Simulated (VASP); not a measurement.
Runs of VASP 6.6.1 on SnSe2. Symmetry: Fm-3m, No. 225, cubic system. The conventional cell has a = 6.814 Å, b = 6.814 Å, c = 6.814 Å, α = 90.00°, β = 90.00°, γ = 90.00°. Sn (site symmetry m-3m) has 8 Se at 2.95 Å within 3.9 Å. Within 3.9 Å of Se (site symmetry -43m) lie 4 Sn at 2.95 Å and 6 Se at 3.41 Å. 

| level | potentials or basis | spin | smearing | grid for exact exchange (PRECFOCK) | share of exact exchange | screening parameter | gap on the mesh (eV) | pressure (GPa) |
| --- | --- | --- | --- | --- | --- | --- | --- | --- |
| PBE-based screened hybrid with 35 % exact exchange | VASP PAW PBE potentials, release 64 (Sn_d, Se) | off | fermi-dirac 0.02 eV | Normal | 0.35 | 0.3 1/Å | none | (a) |
| LDA | VASP PAW LDA potentials, release 64 (Sn_d, Se) | off | fermi-dirac 0.02 eV | - | - | - | none | (b) |
| HSE06 | VASP PAW PBE potentials, release 64 (Sn_d, Se) | off | fermi-dirac 0.02 eV | Normal | 0.25 | 0.2079 1/Å | none | -1.2 |
| PBE | VASP PAW PBE potentials, release 64 (Sn_d, Se) | collinear | fermi-dirac 0.02 eV | - | - | - | none | 1.6 |
| PBE | VASP PAW PBE potentials, release 64 (Sn_d, Se) | off | methfessel-paxton 0.05 eV | - | - | - | none | 1.7 |

Alike in all rows: task single point; cell as given; k mesh 4 × 4 × 4; cutoff (eV) 520.

Task: Estimate the missing entries.

Result: (a) -1.9; (b) -2.4.

Caveats: all runs use coarse meshes; the structure was generated, so it needn't be the stable form of SnSe2; spin-orbit coupling is left out, which moves the levels of the heavy elements; the PAW data sets were made with another functional, which shifts forces and pressure a little (at least some runs); a moment this small can come from the mesh or the smearing (at least some runs).

A k mesh can miss the band edges, and the runs leave out spin-orbit coupling on Se, Sn.

A gap of «none» marks levels without a gap at the run's occupations.

Run times: 5 timed runs behind this (inputs of 3 atoms) took 9.9 s to 34 min of wall time each (median 32 s), on one MPI rank of AMD EPYC 7R13 (Zen 3). Among them: LDA single point, 9.9 s; PBE single point (2 runs), 14 to 32 s each; HSE06 single point, 34 min. Launch command: `mpirun -np 1 vasp_std > vasp.out`. This isn't a like-for-like benchmark. The hosts were shared, so the times are rough.
